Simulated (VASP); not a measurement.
# Sc (Im-3m) in VASP: notebook

The runs below take Sc through electric field gradients, with PBE.

Everything below comes from runs of VASP 6.6.1. Logs are shortened: lines on timing, memory, paths and dates and some standing lists are left out, and cuts for length are marked.

### 1 The cell of the first run

It takes space group Im-3m (No. 229, cubic). The conventional cell has a = 3.628 Å, b = 3.628 Å, c = 3.628 Å, α = 90.00°, β = 90.00°, γ = 90.00°. Within 4.1 Å of Sc (site symmetry m-3m) lie 14 Sc at 3.14 to 3.63 Å.

### 2 Electric field gradients, PBE (volume scaled by 0.96)

Contents of INCAR:

```
SYSTEM = Sc
ALGO = Normal
EDIFF = 1E-8
ENCUT = 400
GGA = PE
GGA_COMPAT = .False.
ISIF = 2
ISMEAR = -1
LASPH = .True.
LCHARG = .False.
LEFG = .True.
LREAL = .False.
LWAVE = .False.
NBANDS = 12
NELM = 120
PREC = Accurate
SIGMA = 0.05
```

Contents of KPOINTS:

```
k-points
0
Gamma
  13 13 13
  0 0 0
```

Contents of POSCAR:

```
Sc
1.0
   -1.8138743992      1.8138743992      1.8138743992
    1.8138743992     -1.8138743992      1.8138743992
    1.8138743992      1.8138743992     -1.8138743992
Sc
1
Direct
    0.0000000000      0.0000000000      0.0000000000
```

Potentials or basis: VASP PAW PBE potentials, release 64 (Sc_sv).

On the command line:

```bash
$ cat potpaw_PBE.64/Sc_sv/POTCAR > POTCAR
$ mpirun -np 1 vasp_std > vasp.out
```

OUTCAR:

```text
SYSTEM = Sc
   EDIFF = 1E-8
   ENCUT = 400
   GGA = PE
   ISIF = 2
   ISMEAR = -1
   LASPH = .True.
   LREAL = .False.
   NELM = 120
   PREC = Accurate

 ion  position               nearest neighbor table
   1  0.000  0.000  0.000-

  LATTYP: Found a body centered cubic cell.
 ALAT       =     3.6277487984

  Lattice vectors:

 A1 = (  -1.8138743992,   1.8138743992,   1.8138743992)
 A2 = (   1.8138743992,  -1.8138743992,   1.8138743992)
 A3 = (   1.8138743992,   1.8138743992,  -1.8138743992)

Analysis of symmetry for initial positions (statically):
=====================================================================
 Subroutine PRICEL returns:
 Original cell was already a primitive cell.

 Routine SETGRP: Setting up the symmetry group for a
 body centered cubic supercell.

 Subroutine GETGRP returns: Found 48 space group operations
 (whereof 48 operations were pure point group operations)
 out of a pool of 48 trial point group operations.

The static configuration has the point symmetry O_h .

Analysis of symmetry for dynamics (positions and initial velocities):
=====================================================================
 Subroutine PRICEL returns:
 Original cell was already a primitive cell.

 Routine SETGRP: Setting up the symmetry group for a
 body centered cubic supercell.

 Subroutine GETGRP returns: Found 48 space group operations
 (whereof 48 operations were pure point group operations)
 out of a pool of 48 trial point group operations.

The dynamic configuration has the point symmetry O_h .

 Subroutine INISYM returns: Found 48 space group operations
 (whereof 48 operations are pure point group operations),
 and found     1 'primitive' translations

----------------------------------------------------------------------------------------

                                     Primitive cell

  volume of cell :      23.8716

  direct lattice vectors                    reciprocal lattice vectors
    -1.813874399  1.813874399  1.813874399     0.000000000  0.275653044  0.275653044
     1.813874399 -1.813874399  1.813874399     0.275653044  0.000000000  0.275653044
     1.813874399  1.813874399 -1.813874399     0.275653044  0.275653044  0.000000000

  length of vectors
     3.141722618  3.141722618  3.141722618     0.389832274  0.389832274  0.389832274

  position of ions in fractional coordinates (direct lattice)
     0.000000000  0.000000000  0.000000000

  ion indices of the primitive-cell ions
   primitive index   ion index
                 1           1

----------------------------------------------------------------------------------------

 KPOINTS: k-points

Automatic generation of k-mesh.
 Grid dimensions read from file:
 generate k-points for:   13   13   13

 Generating k-lattice:

  Cartesian coordinates                     Fractional coordinates (reciprocal lattice)
     0.000000000  0.021204080  0.021204080     0.076923077  0.000000000  0.000000000
     0.021204080  0.000000000  0.021204080     0.000000000  0.076923077  0.000000000
     0.021204080  0.021204080  0.000000000     0.000000000  0.000000000  0.076923077

  Length of vectors
     0.029987098  0.029987098  0.029987098

  Shift w.r.t. Gamma in fractional coordinates (k-lattice)
     0.000000000  0.000000000  0.000000000

 Subroutine IBZKPT returns following result:
 ===========================================

 Found     84 irreducible k-points:

 Following reciprocal coordinates:
            Coordinates               Weight
  0.000000  0.000000  0.000000      1.000000
  0.076923  0.000000  0.000000     12.000000
  0.153846  0.000000  0.000000     12.000000
  0.230769  0.000000  0.000000     12.000000
  0.307692  0.000000  0.000000     12.000000
  0.384615  0.000000  0.000000     12.000000
[... 16 lines left out ...]
  0.153846  0.076923  0.076923     24.000000
  0.230769  0.076923  0.076923     24.000000
 [... further k-points ...]
   k-points           NKPTS =     84   k-points in BZ     NKDIM =     84   number of bands    NBANDS=     12
   number of dos      NEDOS =    301   number of ions     NIONS =      1
   total plane-waves  NPLWV =   8000
   dimension x,y,z NGX =    20 NGY =   20 NGZ =   20
   dimension x,y,z NGXF=    40 NGYF=   40 NGZF=   40
   ions per type =               1
   NGX,Y,Z   is equivalent  to a cutoff of  10.58, 10.58, 10.58 a.u.
   NGXF,Y,Z  is equivalent  to a cutoff of  21.17, 21.17, 21.17 a.u.
 SYSTEM =  Sc
   PREC   = accura    normal or accurate (medium, high low for compatibility)
   ISTART =      0    job   : 0-new  1-cont  2-samecut
   ICHARG =      2    charge: 1-file 2-atom 10-const
   ISPIN  =      1    spin polarized calculation?
   LNONCOLLINEAR =      F non collinear calculations
   LSORBIT =      F    spin-orbit coupling
   LASPH  =      T    aspherical Exc in radial PAW
   ENCUT  =  400.0 eV  29.40 Ry    5.42 a.u.   5.12  5.12  5.12*2*pi/ulx,y,z
   NELM   =    120;   NELMIN=  2; NELMDL= -5     # of ELM steps
   EDIFF  = 0.1E-07   stopping-criterion for ELM
   LREAL  =      F    real-space projection
   EDIFFG = 0.1E-06   stopping-criterion for IOM
   NSW    =      0    number of steps for IOM
   IBRION =     -1    ionic relax: 0-MD 1-quasi-New 2-CG
   NFREE  =      0    steps in history (QN), initial steepest desc. (CG)
   ISIF   =      2    stress and relaxation
   ISYM   =      2    0-nonsym 1-usesym 2-fastsym
   POTIM  = 0.5000    time-step for ionic-motion
   TEBEG  =    0.0;   TEEND  =   0.0 temperature during run
   PSTRESS=    0.0 pullay stress
   NELECT =      11.0000    total number of electrons
   NUPDOWN=      -1.0000    fix difference up-down
   EMIN   =  10.00;   EMAX   =-10.00  energy-range for DOS
   EFERMI =   0.00;   METHOD = LEGACY
   ISMEAR =    -1;   SIGMA  =   0.05  broadening in eV -4-tet -1-fermi 0-gaus
   EFERMI_NEDOS =   21; number of points for ismear=-14 and -15
   IALGO  =     38    algorithm
   IMIX   =      4    mixing-type and parameters
     AMIX     =   0.40;   BMIX     =  1.00
     AMIX_MAG =   1.60;   BMIX_MAG =  1.00
  volume/ion in A,a.u.               =      23.87       161.09
  Fermi-wavevector in a.u.,A,eV,Ry     =   1.264480  2.389520 21.754475  1.598909
  Thomas-Fermi vector in A             =   2.397783
   LORBIT       =      0    0 simple, 1 ext, 2 COOP (PROOUT), +10 PAW based schemes
   GGA     = PE    functional components
   LHFCALC =     F    Hartree Fock is set to
   AEXX    =    0.0000 exact exchange contribution
   IVDW    =     0    specifies the selected vdW correction
   LEPSILON=     F    determine dielectric tensor
   LRPA    =     F    only Hartree local field effects (RPA)
 non-spin polarized calculation
  energy-cutoff  :      400.00
  volume of cell :       23.87
 maximum number of plane-waves:       451
   NGX = 11   NGY = 11   NGZ = 11

 number of electron      10.9999995 magnetization

 Free energy of the ion-electron system (eV)
  ---------------------------------------------------
  ext. energy  EPLUGINS =         0.00000000
  ---------------------------------------------------
  free energy    TOTEN  =        -6.14721693 eV

  energy without entropy =       -6.12675350  energy(sigma->0) =       -6.13698521

 E-fermi :   3.9924     XC(G=0): -10.0109

 val. band max:        3.9830357398   @ k =   0.2308   0.1538   0.1538
 cond. band min:       3.9997877075   @ k =   0.3077   0.1538   0.0769
 fundamental gap:      0.0167519677
 Fermi energy:         3.9923848730

 k-point     1 :       0.0000    0.0000    0.0000
  band No.  band energies     occupation
      1     -45.5193      2.00000
      2     -23.9109      2.00000
      3     -23.9109      2.00000
      4     -23.9109      2.00000
      5      -1.3142      2.00000
      6       5.4812      0.00000
      7       5.4812      0.00000
      8       5.4812      0.00000
      9       6.9421      0.00000
     10       6.9421      0.00000
     11      18.2999      0.00000
     12      18.2999      0.00000

 k-point     2 :       0.0769    0.0000    0.0000
  band No.  band energies     occupation
      1     -45.5151      2.00000
      2     -23.9369      2.00000
      3     -23.9190      2.00000
      4     -23.9110      2.00000
      5      -1.1513      2.00000
      6       5.3990      0.00000
      7       5.4487      0.00000
      8       5.6028      0.00000
      9       6.8475      0.00000
     10       6.9468      0.00000
     11      18.0527      0.00000
     12      18.2751      0.00000
[... 316 lines left out ...]
 k-point    24 :       0.2308    0.0769    0.0769
  band No.  band energies     occupation
      1     -45.4669      2.00000
      2     -24.2216      2.00000
      3     -24.0046      2.00000
      4     -23.9338      2.00000
      5       1.1770      2.00000
      6       4.3857      0.00077
      7       4.4570      0.00018
      8       6.8614      0.00000
      9       7.1088      0.00000
     10       7.5704      0.00000
     11      13.9458      0.00000
     12      15.4997      0.00000

 [... further k-points ...]
[... 5 lines left out ...]
  --------------------------------------------------------------------------------------
  -------------------------------------------------------------------------------------
  Total        0.3432596      0.3432596      0.3432596     -0.0000000      0.0000000      0.0000000
  in kB       23.0383636     23.0383636     23.0383636     -0.0000000      0.0000000      0.0000000
  external PRESSURE =      23.0383636 kB  Pullay stress =       0.0000000 kB

 VOLUME and BASIS-vectors are now :
 -----------------------------------------------------------------------------
  energy-cutoff  :      400.00
  volume of cell :       23.87
      direct lattice vectors                 reciprocal lattice vectors
    -1.813874399  1.813874399  1.813874399     0.000000000  0.275653044  0.275653044
     1.813874399 -1.813874399  1.813874399     0.275653044  0.000000000  0.275653044
     1.813874399  1.813874399 -1.813874399     0.275653044  0.275653044  0.000000000

 POSITION                                       TOTAL-FORCE (eV/Angst)
 -----------------------------------------------------------------------------------
      0.00000      0.00000      0.00000         0.000000      0.000000      0.000000
 -----------------------------------------------------------------------------------
    total drift:                                0.000000     -0.000000      0.000000

  FREE ENERGIE OF THE ION-ELECTRON SYSTEM (eV)
  ---------------------------------------------------
  free  energy   TOTEN  =        -6.1472169252 eV

  energy  without entropy=       -6.1267535019  energy(sigma->0) =       -6.13698521

 Electric field gradients (V/A^2)
---------------------------------------------------------------------
 ion       V_xx      V_yy      V_zz      V_xy      V_xz      V_yz
---------------------------------------------------------------------
   1      -0.000     0.000    -0.000     0.000     0.000     0.000
---------------------------------------------------------------------

 Electric field gradients after diagonalization (V/A^2)
 (convention: |V_zz| > |V_xx| > |V_yy|)
----------------------------------------------------------------------
 ion       V_xx      V_yy      V_zz     asymmetry (V_yy - V_xx)/ V_zz
----------------------------------------------------------------------
   1      -0.000    -0.000     0.000       0.001
----------------------------------------------------------------------

           NMR quadrupolar parameters

 Cq : quadrupolar parameter    Cq=e*Q*V_zz/h
 eta: asymmetry parameters     (V_yy - V_xx)/ V_zz
 Q  : nuclear electric quadrupole moment in mb (millibarn)
----------------------------------------------------------------------
 ion       Cq(MHz)       eta       Q (mb)
----------------------------------------------------------------------
   1       0.000       0.001       1.000
----------------------------------------------------------------------
```

It used 6.9 s of CPU time on 1 thread of Intel(R) Xeon(R) 6975P-C (Granite Rapids), with other jobs on the host.

What came out:

```
Free energy : -6.1472 eV
Pressure    : 2.3 GPa
```

Levels at points of the mesh, in eV from the Fermi level:
```csv
k point,band 1,band 2,band 3,band 4,band 5,band 6,band 7,band 8,band 9,band 10
"(0.00, 0.00, 0.00)",-49.51,-27.90,-27.90,-27.90,-5.31,1.49,1.49,1.49,2.95,2.95
```

Caveat: without QUAD_EFG the Cq values of the log hold for a quadrupole moment of 1 mb, not for the nuclei.

### 3 Electric field gradients, PBE (volume scaled by 0.96)

Contents of INCAR:

```
PREC = Accurate
ENCUT = 400
EDIFF = 1E-8
ISMEAR = -1
SIGMA = 0.05
LREAL = False
LASPH = True
NELM = 120
ALGO = Normal
ISIF = 2
LWAVE = False
LCHARG = False
GGA = PE
LEFG = True
NBANDS = 12
GGA_COMPAT = False
```

Contents of KPOINTS:

```
regular mesh
0
Gamma
  13 13 13
```

POSCAR is that of step 2.

Potentials or basis: VASP PAW PBE potentials, release 64 (Sc_sv).

On the command line:

```bash
$ cat potpaw_PBE.64/Sc_sv/POTCAR > POTCAR
$ mpirun -np 1 vasp_std > vasp.out
```

OUTCAR:

```text
PREC = Accurate
   ENCUT = 400
   EDIFF = 1E-8
   ISMEAR = -1
   LREAL = False
   LASPH = True
   NELM = 120
   ISIF = 2
   GGA = PE

 ion  position               nearest neighbor table
   1  0.000  0.000  0.000-

  LATTYP: Found a body centered cubic cell.
 ALAT       =     3.6277487984

  Lattice vectors:

 A1 = (  -1.8138743992,   1.8138743992,   1.8138743992)
 A2 = (   1.8138743992,  -1.8138743992,   1.8138743992)
 A3 = (   1.8138743992,   1.8138743992,  -1.8138743992)

Analysis of symmetry for initial positions (statically):
=====================================================================
 Subroutine PRICEL returns:
 Original cell was already a primitive cell.

 Routine SETGRP: Setting up the symmetry group for a
 body centered cubic supercell.

 Subroutine GETGRP returns: Found 48 space group operations
 (whereof 48 operations were pure point group operations)
 out of a pool of 48 trial point group operations.

The static configuration has the point symmetry O_h .

Analysis of symmetry for dynamics (positions and initial velocities):
=====================================================================
 Subroutine PRICEL returns:
 Original cell was already a primitive cell.

 Routine SETGRP: Setting up the symmetry group for a
 body centered cubic supercell.

 Subroutine GETGRP returns: Found 48 space group operations
 (whereof 48 operations were pure point group operations)
 out of a pool of 48 trial point group operations.

The dynamic configuration has the point symmetry O_h .

 Subroutine INISYM returns: Found 48 space group operations
[... 150 lines left out ...]
  band No.  band energies     occupation
      1     -45.5193      2.00000
      2     -23.9109      2.00000
      3     -23.9109      2.00000
      4     -23.9109      2.00000
      5      -1.3142      2.00000
      6       5.4812      0.00000
      7       5.4812      0.00000
      8       5.4812      0.00000
      9       6.9421      0.00000
     10       6.9421      0.00000
     11      18.2999      0.00000
     12      18.2999      0.00000
[... 331 lines left out ...]
 k-point    24 :       0.2308    0.0769    0.0769
  band No.  band energies     occupation
      1     -45.4669      2.00000
      2     -24.2216      2.00000
      3     -24.0046      2.00000
      4     -23.9338      2.00000
      5       1.1770      2.00000
      6       4.3857      0.00077
      7       4.4570      0.00018
      8       6.8614      0.00000
      9       7.1088      0.00000
     10       7.5704      0.00000
     11      13.9458      0.00000
     12      15.4997      0.00000

 [... further k-points ...]
[... 5 lines left out ...]
  --------------------------------------------------------------------------------------
  -------------------------------------------------------------------------------------
  Total        0.3432596      0.3432596      0.3432596     -0.0000000      0.0000000      0.0000000
  in kB       23.0383636     23.0383636     23.0383636     -0.0000000      0.0000000      0.0000000
  external PRESSURE =      23.0383636 kB  Pullay stress =       0.0000000 kB

 VOLUME and BASIS-vectors are now :
 -----------------------------------------------------------------------------
  energy-cutoff  :      400.00
  volume of cell :       23.87
      direct lattice vectors                 reciprocal lattice vectors
    -1.813874399  1.813874399  1.813874399     0.000000000  0.275653044  0.275653044
     1.813874399 -1.813874399  1.813874399     0.275653044  0.000000000  0.275653044
     1.813874399  1.813874399 -1.813874399     0.275653044  0.275653044  0.000000000

 POSITION                                       TOTAL-FORCE (eV/Angst)
 -----------------------------------------------------------------------------------
      0.00000      0.00000      0.00000         0.000000      0.000000      0.000000
 -----------------------------------------------------------------------------------
    total drift:                                0.000000     -0.000000      0.000000

  FREE ENERGIE OF THE ION-ELECTRON SYSTEM (eV)
  ---------------------------------------------------
  free  energy   TOTEN  =        -6.1472169252 eV

  energy  without entropy=       -6.1267535019  energy(sigma->0) =       -6.13698521

 Electric field gradients (V/A^2)
---------------------------------------------------------------------
 ion       V_xx      V_yy      V_zz      V_xy      V_xz      V_yz
---------------------------------------------------------------------
   1      -0.000     0.000    -0.000     0.000     0.000     0.000
---------------------------------------------------------------------

 Electric field gradients after diagonalization (V/A^2)
 (convention: |V_zz| > |V_xx| > |V_yy|)
----------------------------------------------------------------------
 ion       V_xx      V_yy      V_zz     asymmetry (V_yy - V_xx)/ V_zz
----------------------------------------------------------------------
   1      -0.000    -0.000     0.000       0.001
----------------------------------------------------------------------

           NMR quadrupolar parameters

 Cq : quadrupolar parameter    Cq=e*Q*V_zz/h
 eta: asymmetry parameters     (V_yy - V_xx)/ V_zz
 Q  : nuclear electric quadrupole moment in mb (millibarn)
----------------------------------------------------------------------
 ion       Cq(MHz)       eta       Q (mb)
----------------------------------------------------------------------
   1       0.000       0.001       1.000
----------------------------------------------------------------------
```

OSZICAR:

```text
N       E                     dE             d eps       ncg     rms          rms(c)
DAV:   1     0.630085252708E+02    0.63009E+02   -0.45318E+03  2016   0.742E+02
DAV:   2    -0.571175846912E+01   -0.68720E+02   -0.67324E+02  2016   0.261E+02
DAV:   3    -0.685305519909E+01   -0.11413E+01   -0.11223E+01  2616   0.431E+01
DAV:   4    -0.687168791876E+01   -0.18633E-01   -0.18626E-01  2404   0.454E+00
DAV:   5    -0.687199092206E+01   -0.30300E-03   -0.30300E-03  2676   0.564E-01    0.547E+00
DAV:   6    -0.623220104905E+01    0.63979E+00   -0.89921E-01  3016   0.140E+01    0.163E+00
DAV:   7    -0.615294505650E+01    0.79256E-01   -0.18384E-01  3124   0.575E+00    0.609E-01
DAV:   8    -0.614797574052E+01    0.49693E-02   -0.15616E-02  2168   0.185E+00    0.188E-01
DAV:   9    -0.614721869083E+01    0.75705E-03   -0.26098E-03  2836   0.755E-01    0.254E-02
DAV:  10    -0.614721819609E+01    0.49474E-06   -0.60375E-05  3096   0.950E-02    0.880E-03
DAV:  11    -0.614721658294E+01    0.16132E-05   -0.46442E-06  3052   0.312E-02    0.830E-04
DAV:  12    -0.614721690119E+01   -0.31825E-06   -0.36910E-08  2488   0.173E-03    0.244E-04
DAV:  13    -0.614721693165E+01   -0.30460E-07   -0.34558E-09  1180   0.874E-04    0.182E-05
DAV:  14    -0.614721692524E+01    0.64103E-08   -0.54268E-10  1100   0.254E-04
   1 F= -.61472169E+01 E0= -.61369852E+01  d E =-.204634E-01
```

It took 12 s on 1 thread of Intel Xeon 6975P-C (Granite Rapids), shared host; peak memory 0.12 GiB.

What came out:

| Property | Result |
| --- | --- |
| Free energy | -6.1472 eV |
| Pressure | 2.3 GPa |

Caveat: without QUAD_EFG the Cq values of the log hold for a quadrupole moment of 1 mb, not for the nuclei.
